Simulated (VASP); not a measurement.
Runs of VASP 6.6.1 on Zr. The structure is that of space group Fd-3m (No. 227), or close to it. The cells are those of the table. This isn't the form of Zr at room conditions, which is hcp.

| task | level | potentials or basis | cell | k mesh | cutoff (eV) | gap on the mesh (eV) | pressure (GPa) |
| --- | --- | --- | --- | --- | --- | --- | --- |
| single point | r2SCAN | VASP PAW PBE potentials, release 64 (Zr_sv) | a = 3.229 Å, angles 60.0°, 2 atoms | 18 × 18 × 18 | 550 | none | 314.3 |
| relaxation of cell and atoms | LDA | VASP PAW LDA potentials, release 64 (Zr_sv) | relaxed from a = 4.255 Å, angles 60.0°, 2 atoms | 12 × 12 × 12 | 500 | none | 0.0 |
| single point | LDA | VASP PAW LDA potentials, release 64 (Zr_sv) | a = 3.568 Å, angles 60.0°, 2 atoms | 12 × 12 × 12 | 500 | none | (a) |
| single point | LDA | VASP PAW LDA potentials, release 64 (Zr_sv) | a = 3.396 Å, angles 60.0°, 2 atoms | 12 × 12 × 12 | 500 | none | 161.4 |
| single point | LDA | VASP PAW LDA potentials, release 64 (Zr_sv) | a = 4.278 Å, angles 60.0°, 2 atoms | 12 × 12 × 12 | 500 | none | 0.1 |

Alike in all rows: no spin polarisation; smearing fermi-dirac 0.08 eV.

Estimate the missing entries.

(a) 84.3.

Caveats: the cell stands under pressure (at least some runs); atoms lie so close that the PAW spheres overlap strongly, which falsifies energies and pressures (at least some runs); the PAW data sets were made with another functional, which shifts forces and pressure a little (at least some runs).

A k mesh can miss the band edges, and the runs leave out spin-orbit coupling on Zr.

A gap of «none» marks levels without a gap at the run's occupations.

Wall-clock times with 2 atoms in the input: LDA single point (3 runs), 31 to 55 s each; LDA cell relaxation, 1.8 min; r2SCAN single point, 7.4 min. They ran on one MPI rank of Intel Xeon 8481C. Launch command: `mpirun -np 1 vasp_std > vasp.out`. The times give a sense of scale, and aren't a controlled comparison. The hosts were shared with other jobs.
